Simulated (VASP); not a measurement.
Write the native input for VASP 6.6.1 that does the following.

| Property | Result |
| --- | --- |
| Task | single point |
| Functional | LDA |
| Potentials or basis | VASP PAW LDA potentials, release 64 (Ni, I) |
| Cutoff | 520 eV |
| k mesh | 4 × 4 × 4 |
| Occupations | gaussian, width 0.05 eV |
| Spin | collinear spin, ferromagnetic start |
| Starting moments | [3.0, 0.0, 0.0, 0.0] μB |
| Hubbard terms | Ni d U = 5.0 eV |
| Dipole correction | no |
| Further INCAR settings | ALGO = Normal; EDIFF = 1e-06; NBANDS = 28 |

The structure of NiI3 lies in POSCAR:

```
NiI3
1.0
    5.6370871700      0.0000000000      0.0000000000
    0.0000000000      5.6370871700      0.0000000000
    0.0000000000      0.0000000000      5.6370871700
Ni I
1 3
Direct
    0.0000000000      0.0000000000      0.0000000000
    0.5000000000      0.0000000000      0.0000000000
    0.0000000000      0.0000000000      0.5000000000
    0.0000000000      0.5000000000      0.0000000000
```

One way to write it, as run:

INCAR

```
PREC = Accurate ; ENCUT = 520
EDIFF = 1E-6 ; ISMEAR = 0
SIGMA = 0.05 ; LREAL = False
LASPH = True ; NELM = 150
ALGO = Normal ; ISIF = 2
LWAVE = False ; LCHARG = False
ISPIN = 2 ; MAGMOM = 3 0 0 0
LORBIT = 11 ; LMAXMIX = 4
LDAU = True ; LDAUTYPE = 2
LDAUL = 2 -1 ; LDAUU = 5 0
LDAUJ = 0 0 ; LDAUPRINT = 1
NBANDS = 28
```

KPOINTS

```
regular mesh
0
Gamma
  4 4 4
```

Potentials or basis: VASP PAW LDA potentials, release 64 (Ni, I).

Launch:

```bash
$ cat potpaw_LDA.64/Ni/POTCAR potpaw_LDA.64/I/POTCAR > POTCAR
$ mpirun -np 1 vasp_std > vasp.out
```

It gave:

```yaml
Pressure: -4.0 GPa
Net_moment: 1.65 μB per cell
Site_moments: Ni +1.47; I +0.04 μB
Valence_electrons_inside_the_program's_atomic_spheres: Ni 8.82; I 4.23
```

Caveat: the cell stands under tension.

Run time: 93 s on 1 thread of Intel(R) Xeon(R) 6975P-C (Granite Rapids), with other jobs on the host, peak memory 0.26 GiB.
